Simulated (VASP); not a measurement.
**ZrS: single point with r2SCAN**

Crystal: ZrS.

```xyz
2
Lattice="0.0000 2.6250 2.6250 2.6250 0.0000 2.6250 2.6250 2.6250 0.0000" Properties=species:S:1:pos:R:3 pbc="T T T"
Zr    0.0000    0.0000    0.5000
S     2.6250    2.6250    2.6250
```

This cell differs from its parent crystal: all Zr atoms moved -0.500 Å, as atom 1 towards its neighbour atom 2 (S) at 2.625 Å.

* Program: VASP 6.6.1
* Task: single point
* Functional: r2SCAN
* Potentials or basis: VASP PAW PBE potentials, release 64 (Zr_sv, S)
* Cutoff: 550 eV
* k mesh: 16 × 16 × 16
* Occupations: gaussian, width 0.15 eV
* Spin: no spin polarisation

```json
{"Pressure": "15.5 GPa", "Largest force": "6.950 eV/Å", "Band gap on the k mesh": "zero (bands 9 and 10 overlap by 1.91 eV)"}
```

Forces on the atoms (eV/Å):
```
Zr   0.000  0.000 -6.950
S    0.000  0.000  6.950
```

Stress tensor (GPa, compression positive):
```
-5.16  0.00  0.00
 0.00 -5.16  0.00
 0.00  0.00 56.82
```

Levels at points of the mesh, in eV from the Fermi level:
| k point | band 5 | band 6 | band 7 | band 8 | band 9 | band 10 | band 11 | band 12 | band 13 | band 14 |
| --- | --- | --- | --- | --- | --- | --- | --- | --- | --- | --- |
| (0.00, 0.00, 0.00) | -16.43 | -4.99 | -4.99 | -4.99 | -0.79 | -0.11 | 0.47 | 0.47 | 1.68 | 2.60 |
| (0.50, 0.00, 0.00) | -14.97 | -8.14 | -6.10 | -5.92 | 0.73 | 1.55 | 1.63 | 2.64 | 4.06 | 6.04 |
| (0.50, 0.50, 0.00) | -15.46 | -5.94 | -4.73 | -4.73 | -3.19 | 1.01 | 1.36 | 2.39 | 2.39 | 4.44 |
| (0.00, 0.50, 0.50) | -15.51 | -6.54 | -6.39 | -4.83 | -1.18 | 1.56 | 2.45 | 2.81 | 2.88 | 3.93 |

It took 20 min on 1 thread of Oxide Virtual Turin-like Processor, on a shared host, peak memory 0.3 GiB.

Caveat: the cell differs from its parent crystal (all Zr atoms moved -0.500 Å, as atom 1 towards its neighbour atom 2 (S) at 2.625 Å); the stress differs along the axes, from -5 to 57 GPa; the PAW data sets were made with another functional, which shifts forces and pressure a little.
